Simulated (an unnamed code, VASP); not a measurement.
Two plane-wave programs on SnSe

The input POSCAR:

```
SnSe
1.0
    4.2860948229      0.0000000000      0.0000000000
    0.0000000000      4.2860948229      0.0964371335
    0.0000000000      0.2472716019     10.9898489716
Sn Se
2 2
Direct
    0.5000000000      0.0000000000      0.3713940265
    0.0000000000      0.5000000000      0.6286059735
    0.5000000000      0.0000000000      0.6150878825
    0.0000000000      0.5000000000      0.3849121175
```

Contents of INCAR.step1:

```
ALGO     = Normal         # electronic algorithm
EDIFF    = 1E-4           # SCF threshold, eV
ENCUT    = 520            # plane-wave cutoff, eV
GGA      = PE             # functional
ISMEAR   = 0              # smearing method
LASPH    = True           # aspherical terms in the spheres
LCHARG   = False          # write CHGCAR
LREAL    = False          # projectors in reciprocal space
LWAVE    = True           # write WAVECAR
NBANDS   = 28             # bands
NELM     = 60             # most SCF steps
PREC     = Accurate       # precision mode
SIGMA    = 0.05           # smearing width, eV
```

The input INCAR.step2:

```
ALGO     = Normal         # electronic algorithm
EDIFF    = 1E-7           # SCF threshold, eV
ENCUT    = 520            # plane-wave cutoff, eV
ISIF     = 2              # what is computed and relaxed
ISMEAR   = 0              # smearing method
ISTART   = 1            
LASPH    = True           # aspherical terms in the spheres
LCHARG   = False          # write CHGCAR
LMIXTAU  = True         
LREAL    = False          # projectors in reciprocal space
LWAVE    = False          # write WAVECAR
METAGGA  = R2SCAN         # meta-GGA
NBANDS   = 28             # bands
NELM     = 60             # most SCF steps
PREC     = Accurate       # precision mode
SIGMA    = 0.05           # smearing width, eV
```

The input KPOINTS:

```
k-points
0
Gamma
  6 6 4
```

Input for the unnamed code:

```yaml
crystal:
  lattice:
    - [4.2860948229, 0.0, 0.0]
    - [0.0, 4.2860948229, 0.0964371335]
    - [0.0, 0.2472716019, 10.9898489716]
  atoms:
    - { symbol: Sn, position: [0.5, 0.0, 0.3713940265] }
    - { symbol: Sn, position: [0.0, 0.5, 0.6286059735] }
    - { symbol: Se, position: [0.5, 0.0, 0.6150878825] }
    - { symbol: Se, position: [0.0, 0.5, 0.3849121175] }
basis:
  ecutwfc: 500
kpoints:
  mp_grid: { grid: [6, 6, 4] }
hamiltonian:
  xc: r2scan
scf:
  occupations: { method: gaussian, width: 0.05 }
output:
  forces: true
  stress: true
  eigenvalues: true
```

Change from the starting cell: strain +0.0450 x Voigt [0, 0, 0, 1, 0, 0], atoms carried along.

Alike in both runs: task single point; functional r2SCAN; k mesh 6 × 6 × 4; occupations gaussian, width 0.05 eV; no spin polarisation.

|  | VASP | unnamed code |
| --- | --- | --- |
| version | VASP 6.6.1 | unnamed code |
| potentials or method | VASP PAW PBE potentials, release 64 (Sn_d, Se) | scalar-relativistic, plane waves, PAW |
| plane-wave cutoff (eV) | 520 | 500 |
| valence electrons in the cell | 40 | 60 |

VASP gave:

- gap on the k mesh at the Fermi level (eV): 1.76
- least direct gap on the mesh (eV): 1.76
- rms of the force components (eV/Å): 0.066

**Question.** Estimate the unnamed code's values.

**Answer.** gap on the k mesh at the Fermi level (eV): 1.77; least direct gap on the mesh (eV): 1.77; rms of the force components (eV/Å): 0.065.

VASP's potentials were made for PBE, not for r2SCAN. Atom by atom the forces differ by 0.008 eV/Å (rms over components). VASP's potentials hold 40 valence electrons a cell and the unnamed code's 60, so a difference there can come from the potentials and not from the codes.

Cost of the runs:

|  | unnamed code | VASP |
| --- | --- | --- |
| wall time | 30 s | not given |
| run on | 1 thread | 1 core |
| processor | Intel Xeon Platinum 8488C (Sapphire Rapids) | virtual AMD Turin |
| launch command | `dft run input.yaml --threads 1 --pin off --max-ram 2560MiB --backend cpu --events-out ev --progress --plain --runs-dir out` | `mpirun -np 1 vasp_std > vasp.out` |

Each time is that of a single run on a shared host, so it is rough. A run may also have computed things that aren't shown. The unnamed code was a development build. These times show the scale of the cost.
